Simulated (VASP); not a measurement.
Input of a VASP 6.6.1 run:

INCAR

```
SYSTEM = BN
  PREC = Accurate
  ENCUT = 600
  EDIFF = 1E-6
  ISMEAR = 0
  SIGMA = 0.05
  LREAL = .False.
  LASPH = .True.
  NELM = 120
  ALGO = Normal
  ISIF = 2
  LWAVE = .False.
  LCHARG = .True.
  LELF = .True.
  LVHAR = .True.
  NBANDS = 16
  GGA_COMPAT = .False.
```

Contents of KPOINTS:

```
regular mesh
0
Gamma
  12 12 6
  0 0 0
```

File POSCAR:

```
BN
1.0
    2.5233274279      0.0000000000      0.0000000000
   -1.2616637140      2.1852656546      0.0000000000
    0.0000000000      0.0000000000      4.1752150364
B N
2 2
Direct
    0.6666666667      0.3333333333      1.0086903043
    0.3333333333      0.6666666667      0.5086903043
    0.6666666667      0.3333333333      0.6252912690
    0.3333333333      0.6666666667      0.1252912690
```

Potentials or basis: VASP PAW LDA potentials, release 64 (B, N).

The run is started by

```console
$ cat potpaw_LDA.64/B/POTCAR potpaw_LDA.64/N/POTCAR > POTCAR
$ mpirun -np 1 vasp_std > vasp.out
```

Task: What does it give for the largest force?

Result: 0.853 eV/Å.

Task: Predict the pressure.

Result: 1.5 GPa.

Task: What does it give for the band gap on the k mesh?

Result: 5.22 eV (least direct gap 8.18 eV).

Stress tensor (GPa, compression positive):
```
1.79 0.00 0.00
0.00 1.79 0.00
0.00 0.00 0.89
```

 A k mesh can miss the band edges.

The LDA single point behind this (4 atoms in its input) took 31 s of wall time on one MPI rank of Intel Xeon 8481C. The host was shared with other jobs.
